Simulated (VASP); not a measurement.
The system is CoSi.

```xyz
8
Lattice="4.4380 0.0000 0.0000 0.0000 4.4380 0.0000 0.0000 0.0000 4.4380" Properties=species:S:1:pos:R:3 pbc="T T T"
Co    0.6213    0.6213    0.6213
Co    1.5977    3.8167    2.8403
Co    2.8403    1.5977    3.8167
Co    3.8167    2.8403    1.5977
Si    3.7412    3.7412    3.7412
Si    2.9158    0.6968    1.5222
Si    1.5222    2.9158    0.6968
Si    0.6968    1.5222    2.9158
```

- Program: VASP 6.6.1
- Task: relaxation of cell and atoms
- Functional: r2SCAN
- Potentials or basis: VASP PAW PBE potentials, release 64 (Co, Si)
- Cutoff: 600 eV
- k mesh: 8 × 8 × 8
- Occupations: gaussian, width 0.1 eV
- Spin: no spin polarisation

At the start: pressure -7.7 GPa; volume 10.93 Å³/atom.

Q: How do energy, volume and symmetry change on relaxing?

A: Over 12 steps the energy falls by 12.8 meV/atom and the volume is 10.53 Å³/atom (-3.7 %); space group P2_13 (No. 198, to 0.1 Å) before and after.

The path:
```tsv
step	energy change (eV)	largest force (eV/Å)	pressure (GPa)	volume (Å³)
1	0.0000	0.2400	-7.65	87.41
2	0.0400	0.4411	11.73	80.97
3	-0.0761	0.3343	0.27	84.45
4	-0.0924	0.2073	0.29	84.33
5	-0.1023	0.0350	0.20	84.17
6	-0.1025	0.0338	0.22	84.15
7	-0.1025	0.0342	0.02	84.15
8	-0.1026	0.0051	0.13	84.17
9	-0.1026	0.0047	0.14	84.17
10	-0.1025	0.0150	-0.14	84.32
11	-0.1026	0.0068	-0.16	84.24
12	-0.1026	0.0038	0.00	84.20
```

Final structure:
```cif
data_structure
_symmetry_space_group_name_H-M 'P 1'
_symmetry_Int_Tables_number 1
_cell_length_a 4.3830
_cell_length_b 4.3830
_cell_length_c 4.3830
_cell_angle_alpha 90.000
_cell_angle_beta 90.000
_cell_angle_gamma 90.000
_cell_volume 84.20
loop_
_atom_site_label
_atom_site_type_symbol
_atom_site_fract_x
_atom_site_fract_y
_atom_site_fract_z
_atom_site_occupancy
Co1 Co 0.14570 0.14570 0.14570 1
Co2 Co 0.35430 0.85430 0.64570 1
Co3 Co 0.64570 0.35430 0.85430 1
Co4 Co 0.85430 0.64570 0.35430 1
Si1 Si 0.84367 0.84367 0.84367 1
Si2 Si 0.65633 0.15633 0.34367 1
Si3 Si 0.34367 0.65633 0.15633 1
Si4 Si 0.15633 0.34367 0.65633 1
```

Caveat: the PAW data sets were made with another functional, which shifts forces and pressure a little.

Cost: the r2SCAN cell relaxation behind this (8 atoms in its input) took 39 min of wall time on one MPI rank of virtual AMD Turin. Command: `mpirun -np 1 vasp_std > vasp.out`. The host was shared with other jobs.
